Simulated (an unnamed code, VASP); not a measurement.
GaSb: VASP beside the unnamed code

```xyz
12
Lattice="4.2771 0.0000 0.0000 0.0000 6.0488 0.0000 0.0000 0.0000 25.6928" Properties=species:S:1:pos:R:3 pbc="T T T"
Ga    2.1386    3.0244    7.5000
Ga    0.0000    0.0000    9.6386
Ga    2.1386    3.0244   11.7771
Ga    0.0000    0.0000   13.9157
Ga    2.1386    3.0244   16.0543
Ga    0.0000    0.0000   18.1928
Sb    0.0000    4.5366    7.5000
Sb    2.1386    1.5122    9.6386
Sb    0.0000    4.5366   11.7771
Sb    2.1386    1.5122   13.9157
Sb    0.0000    4.5366   16.0543
Sb    2.1386    1.5122   18.1928
```

Alike in both runs: task single point; functional LDA; k mesh 8 × 6 × 1; occupations gaussian, width 0.1 eV; no spin polarisation.

|  | VASP | unnamed code |
| --- | --- | --- |
| version | VASP 6.6.1 | unnamed code |
| potentials or method | VASP PAW LDA potentials, release 64 (Ga_d, Sb) | scalar-relativistic, plane waves, PAW |
| plane-wave cutoff (eV) | 400 | 420 |
| valence electrons in the cell | 108 | 168 |

```csv
,VASP,unnamed code,unnamed code less VASP
gap on the k mesh at the Fermi level (eV),0.07,0.07,+0.003
rms of the force components (eV/Å),0.396,0.401,+0.0047
```

LDA's correlation is that of Perdew and Zunger in VASP and of Perdew and Wang (1992) in the unnamed code. VASP's potentials hold 108 valence electrons a cell and the unnamed code's 168, so a difference there can come from the potentials and not from the codes.

Spin-orbit coupling is off throughout.

Run times:

- unnamed code: 62 s of wall time on 4 threads of an Intel Xeon Platinum 8259CL (Skylake/Cascade Lake), started by `dft run input.yaml --threads 4 --pin off --max-ram 8192MiB --backend cpu --events-out ev --progress --plain --runs-dir out`.

Each run was timed once on a host shared with other jobs, which can slow it. A time includes anything else that the run computed. The unnamed code was a development build.
